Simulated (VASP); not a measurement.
Input of a VASP 6.6.1 run:

POSCAR

```
CSe2
1.0
    3.4329887782     -2.9915887224      0.0000000000
    3.4329887782      2.9915887224      0.0000000000
    0.0000000000      0.0000000000      9.1869810851
Se C
4 2
Direct
    0.2098235605      0.7901764395      0.8763641356
    0.7901764395      0.2098235605      0.1236358644
    0.2901764395      0.7098235605      0.3763641356
    0.7098235605      0.2901764395      0.6236358644
    0.0000000000      0.0000000000      0.0000000000
    0.5000000000      0.5000000000      0.5000000000
```

Contents of INCAR.step1:

```
SYSTEM = CSe2
ALGO = Normal
EDIFF = 1E-4
ENCUT = 520
GGA = PE
ISMEAR = -1
LASPH = .True.
LCHARG = .False.
LREAL = .False.
LWAVE = .True.
NBANDS = 25
NELM = 100
PREC = Accurate
SIGMA = 0.05
```

File INCAR.step2:

```
SYSTEM = CSe2
ALGO = Normal
EDIFF = 1E-7
ENCUT = 520
ISIF = 2
ISMEAR = -1
ISTART = 1
LASPH = .True.
LCHARG = .False.
LMIXTAU = .True.
LREAL = .False.
LWAVE = .False.
METAGGA = R2SCAN
NBANDS = 25
NELM = 100
PREC = Accurate
SIGMA = 0.05
```

File KPOINTS:

```
k-points
0
Gamma
  6 6 3
  0 0 0
```

Potentials or basis: VASP PAW PBE potentials, release 64 (Se, C).

The run is started by

```sh
$ cat potpaw_PBE.64/Se/POTCAR potpaw_PBE.64/C/POTCAR > POTCAR
$ cp INCAR.step1 INCAR
$ mpirun -np 1 vasp_std > vasp.out
$ cp INCAR.step2 INCAR
$ mpirun -np 1 vasp_std > vasp.out
```

Question: What does it give for the pressure?

Answer: 0.2 GPa.

Question: Estimate the largest force.

Answer: 0.124 eV/Å.

Stress tensor (GPa, compression positive):
```
0.00 0.00 0.00
0.00 0.39 0.00
0.00 0.00 0.30
```

Caveat: the PAW data sets were made with another functional, which shifts forces and pressure a little.

Run time: the r2SCAN single point behind this (6 atoms in its input) took 3.7 min of wall time on one MPI rank of Intel Xeon 6975P-C (Granite Rapids). The host was shared with other jobs, which can slow a run.
